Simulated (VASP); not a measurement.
# K (Pm-3m) in VASP: single point with r2SCAN

Aim: the single point of K with r2SCAN.

Program: VASP 6.6.1. These are calculated values, not measurements. Logs are shortened: lines on timing, memory, paths and dates and some standing lists are left out, and cuts for length are marked.

## 1. The cell of the first run

The structure is cubic, space group Pm-3m (No. 221). Conventional cell: a = 4.311 Å, b = 4.311 Å, c = 4.311 Å, α = 90.00°, β = 90.00°, γ = 90.00°. K (site symmetry m-3m) has 6 K at 4.31 Å within 5.7 Å.

This isn't the form of K at room conditions, which is bcc.

## 2. Single point, r2SCAN

POSCAR reads:

```
K
1.0
    4.3112069062      0.0000000000      0.0000000000
    0.0000000000      4.3112069062      0.0000000000
    0.0000000000      0.0000000000      4.3112069062
K
1
Direct
    0.0000000000      0.0000000000      0.0000000000
```

INCAR.step1 reads:

```
SYSTEM = K
PREC = Accurate
ENCUT = 550
ISMEAR = 0
SIGMA = 0.1
LREAL = .False.
LASPH = .True.
NELM = 120
NBANDS = 10
GGA = PE
ALGO = Normal
EDIFF = 1E-5
LWAVE = .True.
LCHARG = .False.
GGA_COMPAT = .False.
```

INCAR.step2 reads:

```
SYSTEM = K
PREC = Accurate
ENCUT = 550
EDIFF = 1E-6
ISMEAR = 0
SIGMA = 0.1
LREAL = .False.
LASPH = .True.
NELM = 120
ALGO = Normal
ISIF = 2
LWAVE = .False.
LCHARG = .True.
METAGGA = R2SCAN
LMIXTAU = .True.
LELF = .True.
LVHAR = .True.
NBANDS = 10
ISTART = 1
GGA_COMPAT = .False.
```

KPOINTS reads:

```
regular mesh
0
Gamma
  4 4 4
  0 0 0
```

Potentials or basis: VASP PAW PBE potentials, release 64 (K_sv).

Command:

```bash
cat potpaw_PBE.64/K_sv/POTCAR > POTCAR
cp INCAR.step1 INCAR
mpirun -np 1 vasp_std > vasp.out
cp INCAR.step2 INCAR
mpirun -np 1 vasp_std > vasp.out
```

OUTCAR:

```text
SYSTEM = K
   PREC = Accurate
   ENCUT = 550
   EDIFF = 1E-6
   ISMEAR = 0
   LREAL = .False.
   LASPH = .True.
   NELM = 120
   ISIF = 2
   METAGGA = R2SCAN
   ISTART = 1

 ion  position               nearest neighbor table
   1  0.000  0.000  0.000-

  LATTYP: Found a simple cubic cell.
 ALAT       =     4.3112069062

  Lattice vectors:

 A1 = (   4.3112069062,   0.0000000000,   0.0000000000)
 A2 = (   0.0000000000,   4.3112069062,   0.0000000000)
 A3 = (   0.0000000000,   0.0000000000,   4.3112069062)

Analysis of symmetry for initial positions (statically):
=====================================================================
 Subroutine PRICEL returns:
 Original cell was already a primitive cell.

 Routine SETGRP: Setting up the symmetry group for a
 simple cubic supercell.

 Subroutine GETGRP returns: Found 48 space group operations
 (whereof 48 operations were pure point group operations)
 out of a pool of 48 trial point group operations.

The static configuration has the point symmetry O_h .

Analysis of symmetry for dynamics (positions and initial velocities):
=====================================================================
 Subroutine PRICEL returns:
 Original cell was already a primitive cell.

 Routine SETGRP: Setting up the symmetry group for a
 simple cubic supercell.

 Subroutine GETGRP returns: Found 48 space group operations
 (whereof 48 operations were pure point group operations)
 out of a pool of 48 trial point group operations.

The dynamic configuration has the point symmetry O_h .

 Subroutine INISYM returns: Found 48 space group operations
 (whereof 48 operations are pure point group operations),
 and found     1 'primitive' translations

----------------------------------------------------------------------------------------

                                     Primitive cell

  volume of cell :      80.1303

  direct lattice vectors                    reciprocal lattice vectors
     4.311206906  0.000000000  0.000000000     0.231953609  0.000000000  0.000000000
     0.000000000  4.311206906  0.000000000     0.000000000  0.231953609  0.000000000
     0.000000000  0.000000000  4.311206906     0.000000000  0.000000000  0.231953609

  length of vectors
     4.311206906  4.311206906  4.311206906     0.231953609  0.231953609  0.231953609

  position of ions in fractional coordinates (direct lattice)
     0.000000000  0.000000000  0.000000000

  ion indices of the primitive-cell ions
   primitive index   ion index
                 1           1

----------------------------------------------------------------------------------------

 KPOINTS: regular mesh

Automatic generation of k-mesh.
 Grid dimensions read from file:
 generate k-points for:    4    4    4

 Generating k-lattice:

  Cartesian coordinates                     Fractional coordinates (reciprocal lattice)
     0.057988402  0.000000000  0.000000000     0.250000000  0.000000000  0.000000000
     0.000000000  0.057988402  0.000000000     0.000000000  0.250000000  0.000000000
     0.000000000  0.000000000  0.057988402     0.000000000  0.000000000  0.250000000

  Length of vectors
     0.057988402  0.057988402  0.057988402

  Shift w.r.t. Gamma in fractional coordinates (k-lattice)
     0.000000000  0.000000000  0.000000000

 Subroutine IBZKPT returns following result:
 ===========================================

 Found     10 irreducible k-points:

 Following reciprocal coordinates:
            Coordinates               Weight
  0.000000  0.000000  0.000000      1.000000
  0.250000  0.000000  0.000000      6.000000
  0.500000  0.000000  0.000000      3.000000
  0.250000  0.250000  0.000000     12.000000
  0.500000  0.250000  0.000000     12.000000
  0.500000  0.500000  0.000000      3.000000
  0.250000  0.250000  0.250000      8.000000
  0.500000  0.250000  0.250000     12.000000
  0.500000  0.500000  0.250000      6.000000
  0.500000  0.500000  0.500000      1.000000
   k-points           NKPTS =     10   k-points in BZ     NKDIM =     10   number of bands    NBANDS=     10
   number of dos      NEDOS =    301   number of ions     NIONS =      1
   total plane-waves  NPLWV =  46656
   dimension x,y,z NGX =    36 NGY =   36 NGZ =   36
   dimension x,y,z NGXF=    72 NGYF=   72 NGZF=   72
   ions per type =               1
   NGX,Y,Z   is equivalent  to a cutoff of  13.88, 13.88, 13.88 a.u.
   NGXF,Y,Z  is equivalent  to a cutoff of  27.76, 27.76, 27.76 a.u.
 SYSTEM =  K
   PREC   = accura    normal or accurate (medium, high low for compatibility)
   ISTART =      1    job   : 0-new  1-cont  2-samecut
   ICHARG =      0    charge: 1-file 2-atom 10-const
   ISPIN  =      1    spin polarized calculation?
   LNONCOLLINEAR =      F non collinear calculations
   LSORBIT =      F    spin-orbit coupling
   LASPH  =      T    aspherical Exc in radial PAW
   ENCUT  =  550.0 eV  40.42 Ry    6.36 a.u.   8.24  8.24  8.24*2*pi/ulx,y,z
   NELM   =    120;   NELMIN=  2; NELMDL=  0     # of ELM steps
   EDIFF  = 0.1E-05   stopping-criterion for ELM
   LREAL  =      F    real-space projection
   EDIFFG = 0.1E-04   stopping-criterion for IOM
   NSW    =      0    number of steps for IOM
   IBRION =     -1    ionic relax: 0-MD 1-quasi-New 2-CG
   NFREE  =      0    steps in history (QN), initial steepest desc. (CG)
   ISIF   =      2    stress and relaxation
   ISYM   =      2    0-nonsym 1-usesym 2-fastsym
   POTIM  = 0.5000    time-step for ionic-motion
   TEBEG  =    0.0;   TEEND  =   0.0 temperature during run
   PSTRESS=    0.0 pullay stress
   NELECT =       9.0000    total number of electrons
   NUPDOWN=      -1.0000    fix difference up-down
   EMIN   =  10.00;   EMAX   =-10.00  energy-range for DOS
   EFERMI =   0.00;   METHOD = LEGACY
   ISMEAR =     0;   SIGMA  =   0.10  broadening in eV -4-tet -1-fermi 0-gaus
   EFERMI_NEDOS =   21; number of points for ismear=-14 and -15
   IALGO  =     38    algorithm
   IMIX   =      4    mixing-type and parameters
     AMIX     =   0.40;   BMIX     =  1.00
     AMIX_MAG =   1.60;   BMIX_MAG =  1.00
  volume/ion in A,a.u.               =      80.13       540.75
  Fermi-wavevector in a.u.,A,eV,Ry     =   0.789872  1.492642  8.488648  0.623898
  Thomas-Fermi vector in A             =   1.895101
   LORBIT       =      0    0 simple, 1 ext, 2 COOP (PROOUT), +10 PAW based schemes
   METAGGA = R2SCAN    functional components
   LHFCALC =     F    Hartree Fock is set to
   AEXX    =    0.0000 exact exchange contribution
   IVDW    =     0    specifies the selected vdW correction
   LEPSILON=     F    determine dielectric tensor
   LRPA    =     F    only Hartree local field effects (RPA)
 non-spin polarized calculation
 Gauss-broadening in eV      SIGMA  =   0.10
  energy-cutoff  :      550.00
  volume of cell :       80.13
 maximum number of plane-waves:      2360
 NGX is ok and might be reduce to    36

 number of electron       9.0000001 magnetization

 Free energy of the ion-electron system (eV)
  ---------------------------------------------------
  ext. energy  EPLUGINS =         0.00000000
  ---------------------------------------------------
  free energy    TOTEN  =        -5.91373503 eV

  energy without entropy =       -5.91062778  energy(sigma->0) =       -5.91218141

 E-fermi :  -0.0477     XC(G=0):  -5.6847

 val. band max:       -0.0942424580   @ k =   0.5000   0.0000   0.0000
 cond. band min:       0.2216109128   @ k =   0.5000   0.2500   0.0000
 fundamental gap:      0.3158533708
 Fermi energy:        -0.0477202170

 k-point     1 :       0.0000    0.0000    0.0000
  band No.  band energies     occupation
      1     -34.1254      2.00000
      2     -16.7900      2.00000
      3     -16.7900      2.00000
      4     -16.7900      2.00000
      5      -2.3949      2.00000
      6       3.0009      0.00000
      7       3.0009      0.00000
      8       6.4467      0.00000
      9       6.4467      0.00000
     10       6.4467      0.00000

 k-point     2 :       0.2500    0.0000    0.0000
  band No.  band energies     occupation
      1     -34.1234      2.00000
      2     -16.8311      2.00000
      3     -16.7864      2.00000
      4     -16.7864      2.00000
      5      -1.7902      2.00000
      6       2.0804      0.00000
      7       3.2960      0.00000
      8       5.3374      0.00000
      9       5.3374      0.00000
     10       5.9934      0.00000

 k-point     3 :       0.5000    0.0000    0.0000
  band No.  band energies     occupation
      1     -34.1214      2.00000
      2     -16.8716      2.00000
      3     -16.7829      2.00000
      4     -16.7829      2.00000
      5      -0.1479      1.84336
      6      -0.0942      1.48941
      7       3.6810      0.00000
      8       4.8759      0.00000
      9       4.8759      0.00000
     10       6.5914      0.00000

 k-point     4 :       0.2500    0.2500    0.0000
  band No.  band energies     occupation
      1     -34.1214      2.00000
      2     -16.8277      2.00000
      3     -16.8254      2.00000
      4     -16.7829      2.00000
      5      -1.2129      2.00000
      6       2.4668      0.00000
      7       2.5422      0.00000
      8       4.3613      0.00000
      9       5.3662      0.00000
     10       5.8407      0.00000

 k-point     5 :       0.5000    0.2500    0.0000
  band No.  band energies     occupation
      1     -34.1194      2.00000
      2     -16.8662      2.00000
      3     -16.8220      2.00000
      4     -16.7795      2.00000
      5       0.2216      0.00014
      6       0.5478      0.00000
      7       3.4576      0.00000
      8       3.5929      0.00000
      9       5.0910      0.00000
     10       5.8271      0.00000

 k-point     6 :       0.5000    0.5000    0.0000
  band No.  band energies     occupation
      1     -34.1174      2.00000
      2     -16.8608      2.00000
      3     -16.8608      2.00000
      4     -16.7761      2.00000
      5       0.9470      0.00000
      6       2.0802      0.00000
      7       2.0802      0.00000
      8       2.2862      0.00000
      9       5.3451      0.00000
     10       5.3451      0.00000

 k-point     7 :       0.2500    0.2500    0.2500
  band No.  band energies     occupation
      1     -34.1194      2.00000
      2     -16.8242      2.00000
      3     -16.8212      2.00000
      4     -16.8212      2.00000
      5      -0.6659      2.00000
      6       2.7227      0.00000
      7       2.7227      0.00000
      8       3.7209      0.00000
      9       4.7909      0.00000
     10       4.7909      0.00000

 k-point     8 :       0.5000    0.2500    0.2500
  band No.  band energies     occupation
      1     -34.1175      2.00000
      2     -16.8610      2.00000
      3     -16.8188      2.00000
      4     -16.8169      2.00000
      5       0.6107      0.00000
      6       1.1218      0.00000
      7       3.1848      0.00000
      8       3.9484      0.00000
      9       4.6331      0.00000
     10       4.6509      0.00000

 k-point     9 :       0.5000    0.5000    0.2500
  band No.  band energies     occupation
      1     -34.1155      2.00000
      2     -16.8558      2.00000
      3     -16.8558      2.00000
      4     -16.8136      2.00000
      5       1.4174      0.00000
      6       2.1645      0.00000
      7       2.1645      0.00000
      8       3.1072      0.00000
      9       4.9043      0.00000
     10       4.9043      0.00000

 k-point    10 :       0.5000    0.5000    0.5000
  band No.  band energies     occupation
      1     -34.1136      2.00000
      2     -16.8508      2.00000
      3     -16.8508      2.00000
      4     -16.8508      2.00000
      5       2.2582      0.00000
      6       2.2582      0.00000
      7       2.2582      0.00000
      8       4.2787      0.00000
      9       4.5237      0.00000
     10       4.5237      0.00000

------------------------ aborting loop because EDIFF is reached ----------------------------------------

  FORCE on cell =-STRESS in cart. coord.  units (eV):
  Direction    XX          YY          ZZ          XY          YZ          ZX
  --------------------------------------------------------------------------------------
  -------------------------------------------------------------------------------------
  Total       -0.0028632     -0.0028632     -0.0028632      0.0000000      0.0000000     -0.0000000
  in kB       -0.0572492     -0.0572492     -0.0572492      0.0000000      0.0000000     -0.0000000
  external PRESSURE =      -0.0572492 kB  Pullay stress =       0.0000000 kB

 VOLUME and BASIS-vectors are now :
 -----------------------------------------------------------------------------
  energy-cutoff  :      550.00
  volume of cell :       80.13
      direct lattice vectors                 reciprocal lattice vectors
     4.311206906  0.000000000  0.000000000     0.231953609  0.000000000  0.000000000
     0.000000000  4.311206906  0.000000000     0.000000000  0.231953609  0.000000000
     0.000000000  0.000000000  4.311206906     0.000000000  0.000000000  0.231953609

 POSITION                                       TOTAL-FORCE (eV/Angst)
 -----------------------------------------------------------------------------------
      0.00000      0.00000      0.00000         0.000000      0.000000      0.000000
 -----------------------------------------------------------------------------------
    total drift:                                0.000000      0.000000     -0.000000

  FREE ENERGIE OF THE ION-ELECTRON SYSTEM (eV)
  ---------------------------------------------------
  free  energy   TOTEN  =        -5.9137350309 eV

  energy  without entropy=       -5.9106277832  energy(sigma->0) =       -5.91218141
```

Run time: 53 s. Hardware: 1 thread of Intel Xeon 8481C, shared host; peak memory 0.22 GiB.

What came out:

- Free energy: -5.9137 eV
- Pressure: 0.0 GPa
- Band gap on the k mesh: zero (an odd number of electrons rules out a gap without spin polarisation)

Levels at points of the mesh, in eV from the Fermi level:
```tsv
k point	band 1	band 2	band 3	band 4	band 5	band 6	band 7	band 8	band 9
(0.00, 0.00, 0.00)	-34.08	-16.74	-16.74	-16.74	-2.35	3.05	3.05	6.49	6.49
(0.50, 0.00, 0.00)	-34.07	-16.82	-16.74	-16.74	-0.10	-0.05	3.73	4.92	4.92
(0.50, 0.50, 0.00)	-34.07	-16.81	-16.81	-16.73	0.99	2.13	2.13	2.33	5.39
(0.50, 0.50, 0.50)	-34.07	-16.80	-16.80	-16.80	2.31	2.31	2.31	4.33	4.57
```

Caveat: the k points lie up to 0.36 Å⁻¹ apart, too coarse for converged energies and pressures of a metal; the PAW data sets were made with another functional, which shifts forces and pressure a little.

The gap in the log of VASP goes by the Fermi energy; the results here count the filled bands.